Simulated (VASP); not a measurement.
# Ge (Fd-3m) in VASP: a series of runs, part 2 of 2

VASP 6.6.1. Earlier steps stand in the parts before.

### 3 Electric field gradients, PBEsol

Contents of INCAR:

```
PREC     = Accurate       # precision mode
ENCUT    = 410            # plane-wave cutoff, eV
EDIFF    = 1E-8           # SCF threshold, eV
ISMEAR   = -1             # smearing method
SIGMA    = 0.05           # smearing width, eV
LREAL    = False          # projectors in reciprocal space
LASPH    = True           # aspherical terms in the spheres
NELM     = 120            # most SCF steps
ALGO     = Normal         # electronic algorithm
ISIF     = 2              # what is computed and relaxed
LWAVE    = False          # write WAVECAR
LCHARG   = False          # write CHGCAR
GGA      = PS             # functional
LEFG     = True         
NBANDS   = 21             # bands
GGA_COMPAT= False
```

Contents of KPOINTS:

```
regular mesh
0
Gamma
  14 14 14
```

Contents of POSCAR:

```
Ge
1.0
    0.0000000000      2.8286750000      2.8286750000
    2.8286750000      0.0000000000      2.8286750000
    2.8286750000      2.8286750000      0.0000000000
Ge
2
Direct
    0.0000000000      0.0000000000      0.0000000000
    0.2500000000      0.2500000000      0.2500000000
```

Potentials or basis: VASP PAW PBE potentials, release 64 (Ge_d).

Run with:

```console
cat potpaw_PBE.64/Ge_d/POTCAR > POTCAR
mpirun -np 1 vasp_std > vasp.out
```

OUTCAR:

```text
PREC = Accurate
   ENCUT = 410
   EDIFF = 1E-8
   ISMEAR = -1
   LREAL = False
   LASPH = True
   NELM = 120
   ISIF = 2
   GGA = PS

 ion  position               nearest neighbor table
   1  0.000  0.000  0.000-   2 2.45   2 2.45   2 2.45   2 2.45
   2  0.250  0.250  0.250-   1 2.45   1 2.45   1 2.45   1 2.45

  LATTYP: Found a face centered cubic cell.
 ALAT       =     5.6573500000

  Lattice vectors:

 A1 = (   0.0000000000,   2.8286750000,   2.8286750000)
 A2 = (   2.8286750000,   0.0000000000,   2.8286750000)
 A3 = (   2.8286750000,   2.8286750000,   0.0000000000)

Analysis of symmetry for initial positions (statically):
=====================================================================
 Subroutine PRICEL returns:
 Original cell was already a primitive cell.

 Routine SETGRP: Setting up the symmetry group for a
 face centered cubic supercell.

 Subroutine GETGRP returns: Found 48 space group operations
 (whereof 24 operations were pure point group operations)
 out of a pool of 48 trial point group operations.

The static configuration has the point symmetry T_d .
 The point group associated with its full space group is O_h .

Analysis of symmetry for dynamics (positions and initial velocities):
=====================================================================
 Subroutine PRICEL returns:
 Original cell was already a primitive cell.

 Routine SETGRP: Setting up the symmetry group for a
 face centered cubic supercell.

 Subroutine GETGRP returns: Found 48 space group operations
 (whereof 24 operations were pure point group operations)
 out of a pool of 48 trial point group operations.

The dynamic configuration has the point symmetry T_d .
 The point group associated with its full space group is O_h .

 Subroutine INISYM returns: Found 48 space group operations
 (whereof 24 operations are pure point group operations),
 and found     1 'primitive' translations

----------------------------------------------------------------------------------------

                                     Primitive cell

  volume of cell :      45.2667

  direct lattice vectors                    reciprocal lattice vectors
     0.000000000  2.828675000  2.828675000    -0.176761204  0.176761204  0.176761204
     2.828675000  0.000000000  2.828675000     0.176761204 -0.176761204  0.176761204
     2.828675000  2.828675000  0.000000000     0.176761204  0.176761204 -0.176761204

  length of vectors
     4.000350549  4.000350549  4.000350549     0.306159387  0.306159387  0.306159387

  position of ions in fractional coordinates (direct lattice)
     0.000000000  0.000000000  0.000000000
     0.250000000  0.250000000  0.250000000

  ion indices of the primitive-cell ions
   primitive index   ion index
                 1           1
                 2           2

----------------------------------------------------------------------------------------

[... 72 lines left out ...]
   NSW    =      0    number of steps for IOM
   IBRION =     -1    ionic relax: 0-MD 1-quasi-New 2-CG
   NFREE  =      0    steps in history (QN), initial steepest desc. (CG)
   ISIF   =      2    stress and relaxation
   ISYM   =      2    0-nonsym 1-usesym 2-fastsym
   POTIM  = 0.5000    time-step for ionic-motion
   TEBEG  =    0.0;   TEEND  =   0.0 temperature during run
   PSTRESS=    0.0 pullay stress
   NELECT =      28.0000    total number of electrons
   NUPDOWN=      -1.0000    fix difference up-down
   EMIN   =  10.00;   EMAX   =-10.00  energy-range for DOS
   EFERMI =   0.00;   METHOD = LEGACY
   ISMEAR =    -1;   SIGMA  =   0.05  broadening in eV -4-tet -1-fermi 0-gaus
   EFERMI_NEDOS =   21; number of points for ismear=-14 and -15
   IALGO  =     38    algorithm
   IMIX   =      4    mixing-type and parameters
     AMIX     =   0.40;   BMIX     =  1.00
     AMIX_MAG =   1.60;   BMIX_MAG =  1.00
  volume/ion in A,a.u.               =      22.63       152.74
  Fermi-wavevector in a.u.,A,eV,Ry     =   1.394872  2.635926 26.472431  1.945669
  Thomas-Fermi vector in A             =   2.518379
   LORBIT       =      0    0 simple, 1 ext, 2 COOP (PROOUT), +10 PAW based schemes
   GGA     = PS    functional components
   LHFCALC =     F    Hartree Fock is set to
   AEXX    =    0.0000 exact exchange contribution
   IVDW    =     0    specifies the selected vdW correction
   LEPSILON=     F    determine dielectric tensor
   LRPA    =     F    only Hartree local field effects (RPA)
 non-spin polarized calculation
  energy-cutoff  :      410.00
  volume of cell :       45.27
 maximum number of plane-waves:       881
   NGX = 13   NGY = 13   NGZ = 13

 number of electron      27.9999983 magnetization

 Free energy of the ion-electron system (eV)
  ---------------------------------------------------
  ext. energy  EPLUGINS =         0.00000000
  ---------------------------------------------------
  free energy    TOTEN  =        -9.87330671 eV

  energy without entropy =       -9.87289892  energy(sigma->0) =       -9.87310281

 E-fermi :   4.9017     XC(G=0): -10.1302

 val. band max:        4.8617540101   @ k =   0.0000   0.0000   0.0000
 cond. band min:       4.9856937730   @ k =   0.5000   0.0000   0.0000
 fundamental gap:      0.1239397629
 Fermi energy:         4.9017259507

 k-point     1 :       0.0000    0.0000    0.0000
  band No.  band energies     occupation
      1     -19.8968      2.00000
      2     -19.8968      2.00000
      3     -19.8968      2.00000
      4     -19.8606      2.00000
      5     -19.8606      2.00000
      6     -19.6487      2.00000
[... 565 lines left out ...]
     20      14.0508      0.00000
     21      14.6298      0.00000

 [... further k-points ...]

------------------------ aborting loop because EDIFF is reached ----------------------------------------

  FORCE on cell =-STRESS in cart. coord.  units (eV):
  Direction    XX          YY          ZZ          XY          YZ          ZX
  --------------------------------------------------------------------------------------
  -------------------------------------------------------------------------------------
  Total        0.0643868      0.0643868      0.0643868      0.0000000      0.0000000     -0.0000000
  in kB        2.2789175      2.2789175      2.2789175      0.0000000      0.0000000     -0.0000000
  external PRESSURE =       2.2789175 kB  Pullay stress =       0.0000000 kB

 VOLUME and BASIS-vectors are now :
 -----------------------------------------------------------------------------
  energy-cutoff  :      410.00
  volume of cell :       45.27
      direct lattice vectors                 reciprocal lattice vectors
     0.000000000  2.828675000  2.828675000    -0.176761204  0.176761204  0.176761204
     2.828675000  0.000000000  2.828675000     0.176761204 -0.176761204  0.176761204
     2.828675000  2.828675000  0.000000000     0.176761204  0.176761204 -0.176761204

 POSITION                                       TOTAL-FORCE (eV/Angst)
 -----------------------------------------------------------------------------------
      0.00000      0.00000      0.00000         0.000000     -0.000000     -0.000000
      1.41434      1.41434      1.41434        -0.000000      0.000000      0.000000
 -----------------------------------------------------------------------------------
    total drift:                                0.000000      0.000000      0.000000

  FREE ENERGIE OF THE ION-ELECTRON SYSTEM (eV)
  ---------------------------------------------------
  free  energy   TOTEN  =        -9.8733067096 eV

  energy  without entropy=       -9.8728989155  energy(sigma->0) =       -9.87310281

 Electric field gradients (V/A^2)
---------------------------------------------------------------------
 ion       V_xx      V_yy      V_zz      V_xy      V_xz      V_yz
---------------------------------------------------------------------
   1      -0.000    -0.000    -0.000    -0.004    -0.004    -0.004
   2      -0.000    -0.000    -0.000    -0.004    -0.004    -0.004
---------------------------------------------------------------------

 Electric field gradients after diagonalization (V/A^2)
 (convention: |V_zz| > |V_xx| > |V_yy|)
----------------------------------------------------------------------
 ion       V_xx      V_yy      V_zz     asymmetry (V_yy - V_xx)/ V_zz
----------------------------------------------------------------------
   1       0.004     0.004    -0.008       0.000
   2       0.004     0.004    -0.008       0.000
----------------------------------------------------------------------

           NMR quadrupolar parameters

 Cq : quadrupolar parameter    Cq=e*Q*V_zz/h
 eta: asymmetry parameters     (V_yy - V_xx)/ V_zz
 Q  : nuclear electric quadrupole moment in mb (millibarn)
----------------------------------------------------------------------
 ion       Cq(MHz)       eta       Q (mb)
----------------------------------------------------------------------
   1      -0.000       0.000       1.000
   2      -0.000       0.000       1.000
----------------------------------------------------------------------
```

It took 1.9 min on 1 thread of Intel Xeon 8481C, shared host; peak memory 0.19 GiB.

What came out:

```yaml
Free_energy: -9.8733 eV
Pressure: 0.2 GPa
Band_gap_on_the_k_mesh: zero (filled and empty bands touch)
Largest_electric_field_gradient_by_atom: under 0.05 V/Å² on every atom
```

Levels at points of the mesh, in eV from the Fermi level:
```csv
k point,band 11,band 12,band 13,band 14,band 15,band 16,band 17,band 18
"(0.00, 0.00, 0.00)",-12.84,-0.04,-0.04,-0.04,-0.04,2.49,2.49,2.49
"(0.50, 0.00, 0.00)",-10.74,-7.67,-1.45,-1.45,0.08,3.67,3.67,6.93
"(0.50, 0.50, 0.00)",-8.94,-8.94,-3.13,-3.13,0.63,0.63,9.45,9.45
```

Caveat: semilocal functionals underestimate gaps, and a narrow one can read as zero; the PAW data sets were made with another functional, which shifts forces and pressure a little.

The gap in the log of VASP goes by the Fermi energy; the results here count the filled bands.